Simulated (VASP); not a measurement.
# Mn (Fm-3m) in VASP: a series of runs

The runs below take Mn through single point, with PBE, HSE06.

Program: VASP 6.6.1. These are calculated values, not measurements. Logs are shortened: lines on timing, memory, paths and dates and some standing lists are left out, and cuts for length are marked.

### Step 1. The cell of the first run

The structure is cubic, space group Fm-3m (No. 225). Conventional cell: a = 3.500 Å, b = 3.500 Å, c = 3.500 Å, α = 90.00°, β = 90.00°, γ = 90.00°. Mn (site symmetry m-3m) has 12 Mn at 2.47 Å within 3.3 Å.

### Step 2. Single point, PBE

INCAR reads:

```
ALGO     = Normal         # electronic algorithm
EDIFF    = 1E-6           # SCF threshold, eV
ENCUT    = 520            # plane-wave cutoff, eV
GGA      = PE             # functional
ISIF     = 2              # what is computed and relaxed
ISMEAR   = -1             # smearing method
LASPH    = T              # aspherical terms in the spheres
LCHARG   = T              # write CHGCAR
LELF     = T              # ELF
LREAL    = F              # projectors in reciprocal space
LVHAR    = T            
LWAVE    = F              # write WAVECAR
NBANDS   = 12             # bands
NELM     = 80             # most SCF steps
PREC     = Accurate       # precision mode
SIGMA    = 0.1            # smearing width, eV
```

KPOINTS reads:

```
k-points
0
Gamma
  12 12 12
```

POSCAR reads:

```
Mn
1.0
    0.0000000000      1.7500000000      1.7500000000
    1.7500000000      0.0000000000      1.7500000000
    1.7500000000      1.7500000000      0.0000000000
Mn
1
Direct
    0.0000000000      0.0000000000      0.0000000000
```

Potentials or basis: VASP PAW PBE potentials, release 64 (Mn_pv).

Started as:

```
> cat potpaw_PBE.64/Mn_pv/POTCAR > POTCAR
> mpirun -np 1 vasp_std > vasp.out
```

OUTCAR:

```text
EDIFF = 1E-6
   ENCUT = 520
   GGA = PE
   ISIF = 2
   ISMEAR = -1
   LASPH = T
   LREAL = F
   NELM = 80
   PREC = Accurate

 ion  position               nearest neighbor table
   1  0.000  0.000  0.000-

  LATTYP: Found a face centered cubic cell.
 ALAT       =     3.5000000000

  Lattice vectors:

 A1 = (   0.0000000000,   1.7500000000,   1.7500000000)
 A2 = (   1.7500000000,   0.0000000000,   1.7500000000)
 A3 = (   1.7500000000,   1.7500000000,   0.0000000000)

Analysis of symmetry for initial positions (statically):
=====================================================================
 Subroutine PRICEL returns:
 Original cell was already a primitive cell.

 Routine SETGRP: Setting up the symmetry group for a
 face centered cubic supercell.

 Subroutine GETGRP returns: Found 48 space group operations
 (whereof 48 operations were pure point group operations)
 out of a pool of 48 trial point group operations.

The static configuration has the point symmetry O_h .

Analysis of symmetry for dynamics (positions and initial velocities):
=====================================================================
 Subroutine PRICEL returns:
 Original cell was already a primitive cell.

 Routine SETGRP: Setting up the symmetry group for a
 face centered cubic supercell.

 Subroutine GETGRP returns: Found 48 space group operations
 (whereof 48 operations were pure point group operations)
 out of a pool of 48 trial point group operations.

The dynamic configuration has the point symmetry O_h .

 Subroutine INISYM returns: Found 48 space group operations
 (whereof 48 operations are pure point group operations),
 and found     1 'primitive' translations

----------------------------------------------------------------------------------------

                                     Primitive cell

  volume of cell :      10.7188

  direct lattice vectors                    reciprocal lattice vectors
     0.000000000  1.750000000  1.750000000    -0.285714286  0.285714286  0.285714286
     1.750000000  0.000000000  1.750000000     0.285714286 -0.285714286  0.285714286
     1.750000000  1.750000000  0.000000000     0.285714286  0.285714286 -0.285714286

  length of vectors
     2.474873734  2.474873734  2.474873734     0.494871659  0.494871659  0.494871659

  position of ions in fractional coordinates (direct lattice)
     0.000000000  0.000000000  0.000000000

  ion indices of the primitive-cell ions
   primitive index   ion index
                 1           1

----------------------------------------------------------------------------------------

 KPOINTS: k-points

Automatic generation of k-mesh.
 Grid dimensions read from file:
 generate k-points for:   12   12   12

 Generating k-lattice:

  Cartesian coordinates                     Fractional coordinates (reciprocal lattice)
    -0.023809524  0.023809524  0.023809524     0.083333333  0.000000000  0.000000000
     0.023809524 -0.023809524  0.023809524     0.000000000  0.083333333  0.000000000
     0.023809524  0.023809524 -0.023809524     0.000000000  0.000000000  0.083333333

  Length of vectors
     0.041239305  0.041239305  0.041239305

  Shift w.r.t. Gamma in fractional coordinates (k-lattice)
     0.000000000  0.000000000  0.000000000

 Subroutine IBZKPT returns following result:
 ===========================================

 Found     72 irreducible k-points:

 Following reciprocal coordinates:
            Coordinates               Weight
  0.000000  0.000000  0.000000      1.000000
  0.083333  0.000000  0.000000      8.000000
  0.166667  0.000000  0.000000      8.000000
  0.250000  0.000000  0.000000      8.000000
  0.333333  0.000000  0.000000      8.000000
  0.416667  0.000000  0.000000      8.000000
[... 16 lines left out ...]
  0.500000  0.166667  0.000000     24.000000
 -0.416667  0.166667  0.000000     24.000000
 [... further k-points ...]
   k-points           NKPTS =     72   k-points in BZ     NKDIM =     72   number of bands    NBANDS=     12
   number of dos      NEDOS =    301   number of ions     NIONS =      1
   total plane-waves  NPLWV =   5832
   dimension x,y,z NGX =    18 NGY =   18 NGZ =   18
   dimension x,y,z NGXF=    36 NGYF=   36 NGZF=   36
   ions per type =               1
   NGX,Y,Z   is equivalent  to a cutoff of  12.09, 12.09, 12.09 a.u.
   NGXF,Y,Z  is equivalent  to a cutoff of  24.18, 24.18, 24.18 a.u.
 SYSTEM =  unknown system
   PREC   = accura    normal or accurate (medium, high low for compatibility)
   ISTART =      0    job   : 0-new  1-cont  2-samecut
   ICHARG =      2    charge: 1-file 2-atom 10-const
   ISPIN  =      1    spin polarized calculation?
   LNONCOLLINEAR =      F non collinear calculations
   LSORBIT =      F    spin-orbit coupling
   LASPH  =      T    aspherical Exc in radial PAW
   ENCUT  =  520.0 eV  38.22 Ry    6.18 a.u.   4.60  4.60  4.60*2*pi/ulx,y,z
   NELM   =     80;   NELMIN=  2; NELMDL= -5     # of ELM steps
   EDIFF  = 0.1E-05   stopping-criterion for ELM
   LREAL  =      F    real-space projection
   EDIFFG = 0.1E-04   stopping-criterion for IOM
   NSW    =      0    number of steps for IOM
   IBRION =     -1    ionic relax: 0-MD 1-quasi-New 2-CG
   NFREE  =      0    steps in history (QN), initial steepest desc. (CG)
   ISIF   =      2    stress and relaxation
   ISYM   =      2    0-nonsym 1-usesym 2-fastsym
   POTIM  = 0.5000    time-step for ionic-motion
   TEBEG  =    0.0;   TEEND  =   0.0 temperature during run
   PSTRESS=    0.0 pullay stress
   NELECT =      13.0000    total number of electrons
   NUPDOWN=      -1.0000    fix difference up-down
   EMIN   =  10.00;   EMAX   =-10.00  energy-range for DOS
   EFERMI =   0.00;   METHOD = LEGACY
   ISMEAR =    -1;   SIGMA  =   0.10  broadening in eV -4-tet -1-fermi 0-gaus
   EFERMI_NEDOS =   21; number of points for ismear=-14 and -15
   IALGO  =     38    algorithm
   IMIX   =      4    mixing-type and parameters
     AMIX     =   0.40;   BMIX     =  1.00
     AMIX_MAG =   1.60;   BMIX_MAG =  1.00
  volume/ion in A,a.u.               =      10.72        72.33
  Fermi-wavevector in a.u.,A,eV,Ry     =   1.745854  3.299186 41.470638  3.048006
  Thomas-Fermi vector in A             =   2.817461
   LORBIT       =      0    0 simple, 1 ext, 2 COOP (PROOUT), +10 PAW based schemes
   GGA     = PE    functional components
   LHFCALC =     F    Hartree Fock is set to
   AEXX    =    0.0000 exact exchange contribution
   IVDW    =     0    specifies the selected vdW correction
   LEPSILON=     F    determine dielectric tensor
   LRPA    =     F    only Hartree local field effects (RPA)
 non-spin polarized calculation
  energy-cutoff  :      520.00
  volume of cell :       10.72
 maximum number of plane-waves:       303
   NGX =  9   NGY =  9   NGZ =  9

 number of electron      13.0000000 magnetization

 Free energy of the ion-electron system (eV)
  ---------------------------------------------------
  ext. energy  EPLUGINS =         0.00000000
  ---------------------------------------------------
  free energy    TOTEN  =        -8.93942259 eV

  energy without entropy =       -8.89109551  energy(sigma->0) =       -8.91525905

 E-fermi :  10.5389     XC(G=0): -14.0373

 val. band max:       10.5307215247   @ k =  -0.1667   0.2500   0.0833
 cond. band min:      10.5507694815   @ k =   0.2500   0.1667   0.0833
 fundamental gap:      0.0200479568
 Fermi energy:        10.5389196462

 k-point     1 :       0.0000    0.0000    0.0000
  band No.  band energies     occupation
      1     -37.1152      2.00000
      2     -37.1152      2.00000
      3     -37.1152      2.00000
      4       2.2165      2.00000
      5       9.3860      1.99998
      6       9.3860      1.99998
      7       9.3860      1.99998
      8      11.0801      0.00889
      9      11.0801      0.00889
     10      31.9460      0.00000
     11      37.7799      0.00000
     12      37.7799      0.00000

 k-point     2 :       0.0833    0.0000    0.0000
  band No.  band energies     occupation
      1     -37.1680      2.00000
      2     -37.1220      2.00000
      3     -37.1220      2.00000
      4       2.5098      2.00000
      5       9.2632      1.99999
      6       9.4754      1.99995
      7       9.4754      1.99995
      8      11.0348      0.01394
      9      11.0348      0.01394
     10      31.9040      0.00000
     11      35.4697      0.00000
     12      37.8039      0.00000

 k-point     3 :       0.1667    0.0000    0.0000
  band No.  band energies     occupation
      1     -37.3111      2.00000
      2     -37.1404      2.00000
      3     -37.1404      2.00000
      4       3.3379      2.00000
      5       8.9804      2.00000
      6       9.6522      1.99972
      7       9.6522      1.99972
      8      10.9962      0.02044
      9      10.9962      0.02044
     10      30.3763      0.00000
     11      33.3655      0.00000
     12      37.8375      0.00000

 k-point     4 :       0.2500    0.0000    0.0000
  band No.  band energies     occupation
      1     -37.5037      2.00000
      2     -37.1655      2.00000
      3     -37.1655      2.00000
      4       4.5017      2.00000
      5       8.7934      2.00000
      6       9.6733      1.99965
      7       9.6733      1.99965
      8      11.2083      0.00248
      9      11.2083      0.00248
     10      27.0042      0.00000
     11      32.6317      0.00000
     12      37.7833      0.00000

 k-point     5 :       0.3333    0.0000    0.0000
  band No.  band energies     occupation
      1     -37.6932      2.00000
      2     -37.1904      2.00000
      3     -37.1904      2.00000
      4       5.5141      2.00000
      5       9.1684      2.00000
      6       9.5070      1.99993
      7       9.5070      1.99993
      8      11.6635      0.00003
      9      11.6636      0.00003
     10      23.6216      0.00000
     11      31.7558      0.00000
     12      37.5080      0.00000
[... 228 lines left out ...]
      1     -37.5838      2.00000
      2     -37.2453      2.00000
      3     -37.2425      2.00000
      4       5.6041      2.00000
      5       8.0852      2.00000
      6       9.4047      1.99998
      7      10.2330      1.91032
      8      11.5724      0.00006
      9      11.8735      0.00000
     10      26.3803      0.00000
     11      31.2514      0.00000
     12      32.4719      0.00000

 k-point    22 :       0.4167    0.1667    0.0000
  band No.  band energies     occupation
      1     -37.7198      2.00000
      2     -37.2882      2.00000
      3     -37.2583      2.00000
      4       6.3659      2.00000
      5       8.2364      2.00000
      6       9.1713      2.00000
      7      10.0746      1.98093
      8      12.2102      0.00000
      9      12.8546      0.00000
     10      22.9916      0.00000
     11      30.1764      0.00000
     12      32.2760      0.00000

 k-point    23 :       0.5000    0.1667    0.0000
  band No.  band energies     occupation
      1     -37.8006      2.00000
      2     -37.3284      2.00000
      3     -37.2585      2.00000
      4       6.6335      2.00000
      5       8.3795      2.00000
      6       9.4070      1.99998
      7       9.9107      1.99627
      8      12.2954      0.00000
      9      14.3478      0.00000
     10      20.3064      0.00000
     11      29.2347      0.00000
     12      32.7377      0.00000

 k-point    24 :      -0.4167    0.1667    0.0000
  band No.  band energies     occupation
      1     -37.8072      2.00000
      2     -37.3534      2.00000
      3     -37.2429      2.00000
      4       6.7096      2.00000
      5       8.4743      2.00000
      6       9.4903      1.99994
      7       9.8341      1.99826
      8      12.0343      0.00000
      9      14.8386      0.00000
     10      19.8225      0.00000
     11      28.5767      0.00000
     12      33.6411      0.00000

 [... further k-points ...]

------------------------ aborting loop because EDIFF is reached ----------------------------------------

  FORCE on cell =-STRESS in cart. coord.  units (eV):
  Direction    XX          YY          ZZ          XY          YZ          ZX
  --------------------------------------------------------------------------------------
  -------------------------------------------------------------------------------------
  Total        0.0549503      0.0549503      0.0549503     -0.0000000      0.0000000      0.0000000
  in kB        8.2136558      8.2136558      8.2136558     -0.0000000      0.0000000      0.0000000
  external PRESSURE =       8.2136558 kB  Pullay stress =       0.0000000 kB

 VOLUME and BASIS-vectors are now :
 -----------------------------------------------------------------------------
  energy-cutoff  :      520.00
  volume of cell :       10.72
      direct lattice vectors                 reciprocal lattice vectors
     0.000000000  1.750000000  1.750000000    -0.285714286  0.285714286  0.285714286
     1.750000000  0.000000000  1.750000000     0.285714286 -0.285714286  0.285714286
     1.750000000  1.750000000  0.000000000     0.285714286  0.285714286 -0.285714286

 POSITION                                       TOTAL-FORCE (eV/Angst)
 -----------------------------------------------------------------------------------
      0.00000      0.00000      0.00000        -0.000000     -0.000000     -0.000000
 -----------------------------------------------------------------------------------
    total drift:                                0.000000     -0.000000      0.000000

  FREE ENERGIE OF THE ION-ELECTRON SYSTEM (eV)
  ---------------------------------------------------
  free  energy   TOTEN  =        -8.9394225939 eV

  energy  without entropy=       -8.8910955078  energy(sigma->0) =       -8.91525905
```

Wall time 9.7 s (1 thread of AMD EPYC 7R43 (Zen 3), shared host); peak memory 0.09 GiB.

What came out:

```
Free energy : -8.9394 eV
Pressure    : 0.8 GPa
```

Levels at points of the mesh, in eV from the Fermi level:
```
           k point  band 3  band 4  band 5  band 6  band 7  band 8  band 9  band 10  band 11  band 12
(0.00, 0.00, 0.00)  -47.65   -8.32   -1.15   -1.15   -1.15    0.54    0.54    21.41    27.24    27.24
(0.50, 0.00, 0.00)  -47.75   -4.55   -1.27   -1.27    0.49    1.71    1.71     9.07    20.23    26.24
(0.50, 0.50, 0.00)  -47.93   -4.74   -3.93    1.68    2.02    2.02    3.54    12.30    15.93    15.93
```

Caveat: the run has no spin polarisation. Spin polarisation is off, so any magnetic state and its effect on volume and gap are missing.

[end of part 1 of 2]
